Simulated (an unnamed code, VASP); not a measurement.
# One calculation of Y, two programs

```
Y
1.0
    -0.00016   -2.53865   -2.51861
     5.07387   -2.54347    2.52319
    -5.07414   -2.54417    2.52370
Y
4
Direct
  0.00013 0.99995 0.00011
  0.50104 0.00004 0.50003
  0.49873 0.50017 0.99984
  0.00010 0.49985 0.50002
```

Change from the starting cell: cell x4, atoms moved at random (sigma 0.1 Å) and cell strained at random (1.5 %), then relaxed without symmetry.

Alike in both runs: functional PBE; k mesh 6 × 4 × 4; occupations gaussian, width 0.2 eV; no spin polarisation.

The unnamed code relaxed the structure, and its values are those at the end. VASP's run is a single point on that final structure, the one shown.

|  | VASP | unnamed code |
| --- | --- | --- |
| version | VASP 6.6.1 | unnamed code |
| potentials or method | VASP PAW PBE potentials, release 64 (Y_sv) | scalar-relativistic, plane waves, PAW |
| plane-wave cutoff (eV) | 520 | 420 |
| valence electrons in the cell | 44 | 44 |

|  | VASP | unnamed code | unnamed code less VASP |
| --- | --- | --- | --- |
| gap on the k mesh at the Fermi level (eV) | none | none | - |
| pressure (GPa) | -0.1 | 0.0 | +0.11 |
| rms of the force components (eV/Å) | 0.004 | 0.004 | 0.0000 |

A gap of «none» marks a metal or a gap that the smearing closes. With one functional, cell and mesh, what is left measures potentials, basis and numerics.

Run times:

|  | unnamed code | VASP |
| --- | --- | --- |
| wall time | 86 s | not given |
| run on | 1 thread | 1 core |
| processor | Intel Xeon at 2.5 GHz (Skylake/Cascade Lake) | Intel Xeon 6975P-C (Granite Rapids) |
| launch command | `dft run input.yaml --threads 1 --pin off --max-ram 2560MiB --backend cpu --events-out ev --progress --plain --runs-dir out` | `mpirun -np 1 vasp_std > vasp.out` |

Each time is that of a single run on a host shared with other jobs, which can slow it. The unnamed code's time covers its whole relaxation, of 4 steps. The unnamed code was a development build. These times show the scale of the cost.
